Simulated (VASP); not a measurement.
Nd3Si2I: single point with PBE

Nd3Si2I:

```xyz
6
Lattice="5.5905 -4.0465 0.0000 5.5905 4.0465 0.0000 0.0000 0.0000 6.3141" Properties=species:S:1:pos:R:3 pbc="T T T"
Nd    2.7952    2.0233    0.0000
Nd    2.7952   -2.0233    0.0000
Nd    5.5905    0.0000    0.0000
Si    5.5905   -2.9246    0.0000
Si    5.5905    2.9246    0.0000
I     5.5905    0.0000    3.1570
```

The cell was generated, and may not be a known phase.

```
Program                : VASP 6.6.1
Task                   : single point
Functional             : PBE
Potentials or basis    : VASP PAW PBE potentials, release 64 (Nd_3, Si, I), 4f in core
Cutoff                 : 500 eV
k mesh                 : 2 × 2 × 2
Occupations            : gaussian, width 0.15 eV
Spin                   : no spin polarisation
Dipole correction      : no
Further INCAR settings : ALGO = Normal; EDIFF = 1e-06; NBANDS = 33
```

```json
{
 "Pressure": "0.0 GPa",
 "Largest force": "0.103 eV/Å",
 "Band gap on the k mesh": "zero (bands 24 and 25 overlap by 1.07 eV)"
}
```

Forces in eV/Å, atoms in the order of the input:
```
Nd   0.000  0.000  0.000
Nd   0.000  0.000  0.000
Nd   0.000  0.000  0.000
Si   0.000 -0.103  0.000
Si   0.000  0.103  0.000
I    0.000  0.000  0.000
```

Stress tensor (GPa, compression positive):
```
 0.35  0.00  0.00
 0.00 -0.22  0.00
 0.00  0.00 -0.03
```

Levels at points of the mesh, in eV from the Fermi level:
| k point | band 20 | band 21 | band 22 | band 23 | band 24 | band 25 | band 26 | band 27 | band 28 | band 29 |
| --- | --- | --- | --- | --- | --- | --- | --- | --- | --- | --- |
| (0.00, 0.00, 0.00) | -2.05 | -2.03 | -1.23 | -1.05 | -0.91 | -0.70 | 0.16 | 0.31 | 0.56 | 0.73 |
| (0.50, 0.00, 0.00) | -1.69 | -1.61 | -1.16 | -0.29 | -0.12 | 0.00 | 0.26 | 0.36 | 0.66 | 0.99 |
| (0.50, 0.50, 0.00) | -2.47 | -1.49 | -0.69 | -0.25 | 0.33 | 0.43 | 0.50 | 0.53 | 0.63 | 0.89 |
| (0.00, 0.00, 0.50) | -2.00 | -1.91 | -1.35 | -1.20 | -0.20 | 0.12 | 0.32 | 0.51 | 0.66 | 1.24 |
| (0.50, 0.00, 0.50) | -1.79 | -1.25 | -1.05 | -0.12 | -0.11 | -0.04 | 0.19 | 0.53 | 0.56 | 1.36 |
| (0.50, 0.50, 0.50) | -2.39 | -1.81 | -0.83 | 0.06 | 0.37 | 0.45 | 0.60 | 0.74 | 1.03 | 1.18 |

It took 36 s on 1 thread of Intel(R) Xeon(R) 6975P-C (Granite Rapids) (shared host), peak memory 0.36 GiB.

Caveat: the k points lie up to 0.50 Å⁻¹ apart, too coarse for converged energies and pressures of a metal; spin-orbit coupling is left out, which moves the levels of the heavy elements; the 4f electrons are frozen in the core, so they carry no moment and show no levels; the run has no spin polarisation. Spin polarisation is off, so any magnetic state and its effect on volume and gap are missing.
